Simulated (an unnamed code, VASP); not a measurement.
**One calculation of Ge, two programs**

```
Ge
1.0
     5.70027    0.00000    0.00000
     0.00000    5.70027    0.00000
     0.00000    0.00000    5.70027
Ge
8
Direct
  0.50000 0.50000 0.50000
  0.00000 0.00000 0.00000
  0.25000 0.00000 0.50000
  0.50000 0.25000 0.00000
  0.50000 0.75000 0.00000
  0.75000 0.00000 0.50000
  0.00000 0.50000 0.75000
  0.00000 0.50000 0.25000
```

Alike in both runs: task relaxation of cell and atoms; functional r2SCAN; k mesh 4 × 4 × 4; occupations gaussian, width 0.1 eV; no spin polarisation.

|  | VASP | unnamed code |
| --- | --- | --- |
| version | VASP 6.6.1 | unnamed code |
| potentials or method | VASP PAW PBE potentials, release 64 (Ge_d), cutoff 600 eV | scalar-relativistic, plane waves, PAW |
| valence electrons in the cell | 112 | 112 |

VASP gave:

* gap on the k mesh at the Fermi level, each at its own relaxed structure (eV): none
* relaxed volume (Å³/atom): 19.37
* relaxed length of the cell vector where the two differ most in proportion (Å): 5.371

What did the unnamed code give for the same quantities?

gap on the k mesh at the Fermi level, each at its own relaxed structure (eV): none; relaxed volume (Å³/atom): 19.46; relaxed length of the cell vector where the two differ most in proportion (Å): 5.380.

VASP's potentials were made for PBE, not for r2SCAN. A gap of «none» marks a metal or a gap that the smearing closes.

Noted on VASP's run: the volume moved by over 15 %.
